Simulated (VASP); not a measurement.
# TaN (P1) in VASP: single point with PBEsol

Aim: the single point of TaN with PBEsol.

All numbers are computed with VASP 6.6.1; they aren't measurements. Logs are shortened: lines on timing, memory, paths and dates and some standing lists are left out, and cuts for length are marked.

### Step 1. The cell of the first run

The typed cell holds 2 atoms: a = 2.924 Å, b = 2.924 Å, c = 2.871 Å, α = 90.00°, β = 90.00°, γ = 120.00°.

### Step 2. Single point, PBEsol (atom 2 (N) moved by (-0.300, -0.600) A along [1 1 0] and z)

Input file INCAR:

```
PREC = Accurate
ENCUT = 520
EDIFF = 1E-7
ISMEAR = 0
SIGMA = 0.15
LREAL = F
LASPH = T
NELM = 100
ALGO = Normal
ISIF = 2
LWAVE = F
LCHARG = F
GGA = PS
NBANDS = 15
```

Input file KPOINTS:

```
regular mesh
0
Gamma
  24 24 20
```

Input file POSCAR:

```
TaN
1.0
    2.9239890448      0.0000000000      0.0000000000
   -1.4619945224      2.5322487931      0.0000000000
    0.0000000000      0.0000000000      2.8707276426
Ta N
1 1
Direct
    0.3333333333      0.6666666667      0.5000000000
   -0.1144349436     -0.0837721929     -0.2090062433
```

Potentials or basis: VASP PAW PBE potentials, release 64 (Ta_pv, N).

Command:

```sh
$ cat potpaw_PBE.64/Ta_pv/POTCAR potpaw_PBE.64/N/POTCAR > POTCAR
$ mpirun -np 1 vasp_std > vasp.out
```

OUTCAR:

```text
PREC = Accurate
   ENCUT = 520
   EDIFF = 1E-7
   ISMEAR = 0
   LREAL = F
   LASPH = T
   NELM = 100
   ISIF = 2
   GGA = PS

 ion  position               nearest neighbor table
   1  0.333  0.667  0.500-   2 1.63   2 1.97   2 2.09   2 2.47
   2  0.886  0.916  0.791-   1 1.63   1 1.97   1 2.09   1 2.47

  LATTYP: Found a hexagonal cell.
 ALAT       =     2.9239890448
 C/A-ratio  =     0.9817846779

  Lattice vectors:

 A1 = (   2.9239890448,   0.0000000000,   0.0000000000)
 A2 = (  -1.4619945224,   2.5322487931,   0.0000000000)
 A3 = (   0.0000000000,   0.0000000000,   2.8707276426)

Analysis of symmetry for initial positions (statically):
=====================================================================
 Subroutine PRICEL returns:
 Original cell was already a primitive cell.

 Routine SETGRP: Setting up the symmetry group for a
 hexagonal supercell.

 Subroutine GETGRP returns: Found  1 space group operations
 (whereof  1 operations were pure point group operations)
 out of a pool of 24 trial point group operations.

The static configuration has the point symmetry C_1 .

Analysis of symmetry for dynamics (positions and initial velocities):
=====================================================================
 Subroutine PRICEL returns:
 Original cell was already a primitive cell.

 Routine SETGRP: Setting up the symmetry group for a
 hexagonal supercell.

 Subroutine GETGRP returns: Found  1 space group operations
 (whereof  1 operations were pure point group operations)
 out of a pool of 24 trial point group operations.

The dynamic configuration has the point symmetry C_1 .

 Subroutine INISYM returns: Found  1 space group operations
 (whereof  1 operations are pure point group operations),
 and found     1 'primitive' translations

----------------------------------------------------------------------------------------

                                     Primitive cell

  volume of cell :      21.2556

  direct lattice vectors                    reciprocal lattice vectors
     2.923989045  0.000000000  0.000000000     0.341998545  0.197452952  0.000000000
    -1.461994522  2.532248793  0.000000000     0.000000000  0.394905904  0.000000000
     0.000000000  0.000000000  2.870727643     0.000000000  0.000000000  0.348343739

  length of vectors
     2.923989045  2.923989045  2.870727643     0.394905904  0.394905904  0.348343739

  position of ions in fractional coordinates (direct lattice)
     0.333333333  0.666666667  0.500000000
     0.885565056  0.916227807  0.790993757

  ion indices of the primitive-cell ions
   primitive index   ion index
                 1           1
                 2           2

----------------------------------------------------------------------------------------

 KPOINTS: regular mesh

Automatic generation of k-mesh.
 Grid dimensions read from file:
 generate k-points for:   24   24   20

 Generating k-lattice:

  Cartesian coordinates                     Fractional coordinates (reciprocal lattice)
     0.014249939  0.008227206  0.000000000     0.041666667 -0.000000000  0.000000000
     0.000000000  0.016454413  0.000000000     0.000000000  0.041666667  0.000000000
     0.000000000  0.000000000  0.017417187     0.000000000  0.000000000  0.050000000

  Length of vectors
     0.016454413  0.016454413  0.017417187

  Shift w.r.t. Gamma in fractional coordinates (k-lattice)
     0.000000000  0.000000000  0.000000000

 Subroutine IBZKPT returns following result:
 ===========================================

 Found   5764 irreducible k-points:

 Following reciprocal coordinates:
            Coordinates               Weight
  0.000000  0.000000  0.000000      1.000000
  0.041667 -0.000000  0.000000      2.000000
  0.000000  0.041667  0.000000      2.000000
 -0.041667  0.041667  0.000000      2.000000
  0.083333  0.000000  0.000000      2.000000
  0.000000  0.083333  0.000000      2.000000
[... 16 lines left out ...]
  0.333333  0.000000  0.000000      2.000000
  0.000000  0.333333  0.000000      2.000000
 [... further k-points ...]
   k-points           NKPTS =   5764   k-points in BZ     NKDIM =   5764   number of bands    NBANDS=     15
   number of dos      NEDOS =    301   number of ions     NIONS =      2
   total plane-waves  NPLWV =  13824
   dimension x,y,z NGX =    24 NGY =   24 NGZ =   24
   dimension x,y,z NGXF=    48 NGYF=   48 NGZF=   48
   ions per type =               1   1
   NGX,Y,Z   is equivalent  to a cutoff of  13.65, 13.65, 13.90 a.u.
   NGXF,Y,Z  is equivalent  to a cutoff of  27.29, 27.29, 27.80 a.u.
 SYSTEM =  unknown system
   PREC   = accura    normal or accurate (medium, high low for compatibility)
   ISTART =      0    job   : 0-new  1-cont  2-samecut
   ICHARG =      2    charge: 1-file 2-atom 10-const
   ISPIN  =      1    spin polarized calculation?
   LNONCOLLINEAR =      F non collinear calculations
   LSORBIT =      F    spin-orbit coupling
   LASPH  =      T    aspherical Exc in radial PAW
   ENCUT  =  520.0 eV  38.22 Ry    6.18 a.u.   5.44  5.44  5.34*2*pi/ulx,y,z
   NELM   =    100;   NELMIN=  2; NELMDL= -5     # of ELM steps
   EDIFF  = 0.1E-06   stopping-criterion for ELM
   LREAL  =      F    real-space projection
   EDIFFG = 0.1E-05   stopping-criterion for IOM
   NSW    =      0    number of steps for IOM
   IBRION =     -1    ionic relax: 0-MD 1-quasi-New 2-CG
   NFREE  =      0    steps in history (QN), initial steepest desc. (CG)
   ISIF   =      2    stress and relaxation
   ISYM   =      2    0-nonsym 1-usesym 2-fastsym
   POTIM  = 0.5000    time-step for ionic-motion
   TEBEG  =    0.0;   TEEND  =   0.0 temperature during run
   PSTRESS=    0.0 pullay stress
   NELECT =      16.0000    total number of electrons
   NUPDOWN=      -1.0000    fix difference up-down
   EMIN   =  10.00;   EMAX   =-10.00  energy-range for DOS
   EFERMI =   0.00;   METHOD = LEGACY
   ISMEAR =     0;   SIGMA  =   0.15  broadening in eV -4-tet -1-fermi 0-gaus
   EFERMI_NEDOS =   21; number of points for ismear=-14 and -15
   IALGO  =     38    algorithm
   IMIX   =      4    mixing-type and parameters
     AMIX     =   0.40;   BMIX     =  1.00
     AMIX_MAG =   1.60;   BMIX_MAG =  1.00
  volume/ion in A,a.u.               =      10.63        71.72
  Fermi-wavevector in a.u.,A,eV,Ry     =   1.489213  2.814204 30.174390  2.217755
  Thomas-Fermi vector in A             =   2.602150
   LORBIT       =      0    0 simple, 1 ext, 2 COOP (PROOUT), +10 PAW based schemes
   GGA     = PS    functional components
   LHFCALC =     F    Hartree Fock is set to
   AEXX    =    0.0000 exact exchange contribution
   IVDW    =     0    specifies the selected vdW correction
   LEPSILON=     F    determine dielectric tensor
   LRPA    =     F    only Hartree local field effects (RPA)
 non-spin polarized calculation
 Gauss-broadening in eV      SIGMA  =   0.15
  energy-cutoff  :      520.00
  volume of cell :       21.26
 maximum number of plane-waves:       599
 NGX is ok and might be reduce to    24

 number of electron      16.0000000 magnetization

 Free energy of the ion-electron system (eV)
  ---------------------------------------------------
  ext. energy  EPLUGINS =         0.00000000
  ---------------------------------------------------
  free energy    TOTEN  =       -19.47548517 eV

  energy without entropy =      -19.46777851  energy(sigma->0) =      -19.47163184

 E-fermi :   8.4488     XC(G=0): -13.3653

 val. band max:        8.4486179644   @ k =  -0.2083   0.3333  -0.3500
 cond. band min:       8.4488357566   @ k =  -0.2083   0.2500  -0.2500
 fundamental gap:      0.0002177922
 Fermi energy:         8.4488339346

 k-point     1 :       0.0000    0.0000    0.0000
  band No.  band energies     occupation
      1     -26.7671      2.00000
      2     -25.9356      2.00000
      3     -25.7512      2.00000
      4      -9.5312      2.00000
      5       0.3862      2.00000
      6       1.3068      2.00000
      7       1.9496      2.00000
      8       8.6124      0.12314
      9      10.0935      0.00000
     10      11.4239      0.00000
     11      12.4969      0.00000
     12      15.3896      0.00000
     13      16.7302      0.00000
     14      18.7213      0.00000
     15      22.3710      0.00000

 k-point     2 :       0.0417   -0.0000    0.0000
  band No.  band energies     occupation
      1     -26.7840      2.00000
      2     -25.9430      2.00000
      3     -25.7571      2.00000
      4      -9.4796      2.00000
      5       0.4005      2.00000
      6       1.3411      2.00000
      7       1.9257      2.00000
      8       8.6531      0.05408
      9       9.9877      0.00000
     10      11.3303      0.00000
     11      12.4438      0.00000
     12      15.4369      0.00000
     13      16.8936      0.00000
     14      18.8389      0.00000
     15      22.3708      0.00000

 k-point     3 :       0.0000    0.0417    0.0000
  band No.  band energies     occupation
      1     -26.7728      2.00000
      2     -25.9366      2.00000
      3     -25.7706      2.00000
      4      -9.4953      2.00000
      5       0.3881      2.00000
      6       1.2880      2.00000
      7       1.9673      2.00000
      8       8.6705      0.03664
      9      10.0871      0.00000
     10      11.3605      0.00000
     11      12.4636      0.00000
     12      15.3801      0.00000
     13      16.7828      0.00000
     14      18.8312      0.00000
     15      22.3706      0.00000
[... 343 lines left out ...]
 k-point    23 :       0.3333    0.0000    0.0000
  band No.  band energies     occupation
      1     -27.6652      2.00000
      2     -26.0235      2.00000
      3     -25.9757      2.00000
      4      -7.4309      2.00000
      5      -0.2833      2.00000
      6       3.2192      2.00000
      7       3.6945      2.00000
      8       5.5433      2.00000
      9       8.1861      1.98674
     10      11.3601      0.00000
     11      12.1832      0.00000
     12      15.0108      0.00000
     13      18.4396      0.00000
     14      22.3560      0.00000
     15      22.8211      0.00000

 k-point    24 :       0.0000    0.3333    0.0000
  band No.  band energies     occupation
      1     -27.1964      2.00000
      2     -26.3988      2.00000
      3     -25.9179      2.00000
      4      -8.2024      2.00000
      5      -0.1186      2.00000
      6       1.7029      2.00000
      7       3.0373      2.00000
      8       8.4994      0.63383
      9       9.3222      0.00000
     10      11.1610      0.00000
     11      13.2094      0.00000
     12      15.5796      0.00000
     13      17.2929      0.00000
     14      19.4082      0.00000
     15      22.3734      0.00000

 [... further k-points ...]

------------------------ aborting loop because EDIFF is reached ----------------------------------------

  FORCE on cell =-STRESS in cart. coord.  units (eV):
  Direction    XX          YY          ZZ          XY          YZ          ZX
  --------------------------------------------------------------------------------------
  -------------------------------------------------------------------------------------
  Total       21.0367013      8.4264692     10.7418372      7.4376814      5.3167822      8.3806948
  in kB     1585.6747766    635.1584971    809.6830383    560.6270530    400.7609021    631.7081817
  external PRESSURE =    1010.1721040 kB  Pullay stress =       0.0000000 kB

 VOLUME and BASIS-vectors are now :
 -----------------------------------------------------------------------------
  energy-cutoff  :      520.00
  volume of cell :       21.26
      direct lattice vectors                 reciprocal lattice vectors
     2.923989045  0.000000000  0.000000000     0.341998545  0.197452952  0.000000000
    -1.461994522  2.532248793  0.000000000     0.000000000  0.394905904  0.000000000
     0.000000000  0.000000000  2.870727643     0.000000000  0.000000000  0.348343739

 POSITION                                       TOTAL-FORCE (eV/Angst)
 -----------------------------------------------------------------------------------
     -0.00000      1.68817      1.43536        -9.871606     -6.178948    -11.121923
      1.24986      2.32012      2.27073         9.871606      6.178948     11.121923
 -----------------------------------------------------------------------------------
    total drift:                               -0.000033     -0.000032      0.000091

  FREE ENERGIE OF THE ION-ELECTRON SYSTEM (eV)
  ---------------------------------------------------
  free  energy   TOTEN  =       -19.4754851712 eV

  energy  without entropy=      -19.4677785147  energy(sigma->0) =      -19.47163184
```

Wall time 25 min (1 thread of Intel Xeon Platinum 8375C at 2.90GHz (Ice Lake), shared host); peak memory 1.8 GiB.

What came out:

- Free energy: -19.4755 eV
- Pressure: 101.0 GPa
- Largest force: 16.104 eV/Å
- Band gap on the k mesh: zero (bands 8 and 9 overlap by 1.83 eV)

Forces in eV/Å, atoms in the order of the input:
```
Ta   -9.872  -6.179 -11.122
N     9.872   6.179  11.122
```

Stress tensor (GPa, compression positive):
```
158.57  56.06  63.17
 56.06  63.52  40.08
 63.17  40.08  80.97
```

Caveat: the cell differs from its parent crystal (atom 2 (N) moved by (-0.300, -0.600) A along [1 1 0] and z); the stress differs along the axes, from 64 to 159 GPa; the PAW data sets were made with another functional, which shifts forces and pressure a little; spin-orbit coupling is left out, which moves the levels of the heavy elements.
